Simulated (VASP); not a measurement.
Wanted: the native input for a VASP 6.6.1 run.

| Property | Result |
| --- | --- |
| Task | single point |
| Functional | LDA |
| Potentials or basis | VASP PAW LDA potentials, release 64 (Sn_d, O) |
| Cutoff | 600 eV |
| k mesh | 8 × 8 × 8 |
| Occupations | methfessel-paxton, width 0.1 eV |
| Spin | no spin polarisation |
| Dipole correction | no |
| Further INCAR settings | ALGO = Normal; EDIFF = 1e-06; NBANDS = 20 |

The structure of SnO2 lies in POSCAR:

```
SnO2
1.0
    1.6170930000      0.9336290000      4.8005930000
   -1.6170930000      0.9336290000      4.8005930000
    0.0000000000     -1.8672580000      4.8005930000
Sn O
1 2
Direct
    0.5000000000      0.5000000000      0.5000000000
    0.2371700000      0.2371700000      0.2371700000
    0.7628300000      0.7628300000      0.7628300000
```

The input as run:

INCAR

```
  PREC = Accurate
  ENCUT = 600
  EDIFF = 1E-6
  ISMEAR = 1
  SIGMA = 0.1
  LREAL = F
  LASPH = T
  NELM = 120
  ALGO = Normal
  ISIF = 2
  LWAVE = F
  LCHARG = F
  GGA = CA
  NBANDS = 20
  GGA_COMPAT = F
```

KPOINTS

```
regular mesh
0
Gamma
  8 8 8
```

Potentials or basis: VASP PAW LDA potentials, release 64 (Sn_d, O).

Run with:

```console
$ cat potpaw_LDA.64/Sn_d/POTCAR potpaw_LDA.64/O/POTCAR > POTCAR
$ mpirun -np 1 vasp_std > vasp.out
```

Results of the run:

- Pressure: -8.6 GPa
- Largest force: 0.618 eV/Å
- Band gap on the k mesh: 1.77 eV (least direct gap 1.90 eV)

Caveat: the cell stands under tension; spin-orbit coupling is left out, which moves the levels of the heavy elements.

It took 2.8 min on 1 thread of Intel(R) Xeon(R) Processor (Emerald Rapids) (shared host), peak memory 0.25 GiB.
